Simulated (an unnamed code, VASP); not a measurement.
# NbAs in VASP and in the unnamed code

```
Nb As
1.0
    -1.73240    1.67877    5.89693
     1.76211   -1.77452    5.85998
     1.71188    1.79512   -5.86859
Nb As
2 2
Cartesian
  0.0411 -0.0546 0.0000
  0.0382 1.6584 2.9534
  0.0535 -0.0947 4.9164
  1.7830 -0.0604 1.9728
```

Alike in both runs: functional PBE; k mesh 16 × 16 × 16; occupations fermi-dirac, width 0.15 eV; no spin polarisation.

The unnamed code relaxed the structure, and its values are those at the end. VASP's run is a single point on that final structure, the one shown.

|  | VASP | unnamed code |
| --- | --- | --- |
| version | VASP 6.6.1 | unnamed code |
| potentials or method | VASP PAW PBE potentials, release 64 (Nb_sv, As) | scalar-relativistic, plane waves, PAW |
| plane-wave cutoff (eV) | 500 | 420 |
| valence electrons in the cell | 36 | 56 |

|  | VASP | unnamed code | unnamed code less VASP |
| --- | --- | --- | --- |
| gap on the k mesh at the Fermi level (eV) | none | none | - |
| pressure (GPa) | 0.0 | 0.0 | +0.01 |

A gap of «none» marks a metal or a gap that the smearing closes. VASP's potentials hold 36 valence electrons a cell and the unnamed code's 56, so a difference there can come from the potentials and not from the codes. The unnamed code's warnings: structure snapped to symmetry.

How long it took:

- unnamed code: 21 s of wall time on 8 threads of an Intel Xeon 6975P-C (Granite Rapids), started by `dft run input.yaml --threads 8 --pin off --max-ram 20480MiB --backend cpu --events-out ev --progress --plain --runs-dir out`.

Each time is that of a single run on a shared host, so it is rough. The unnamed code's time covers its whole relaxation, of 4 steps. The unnamed code was a development build.
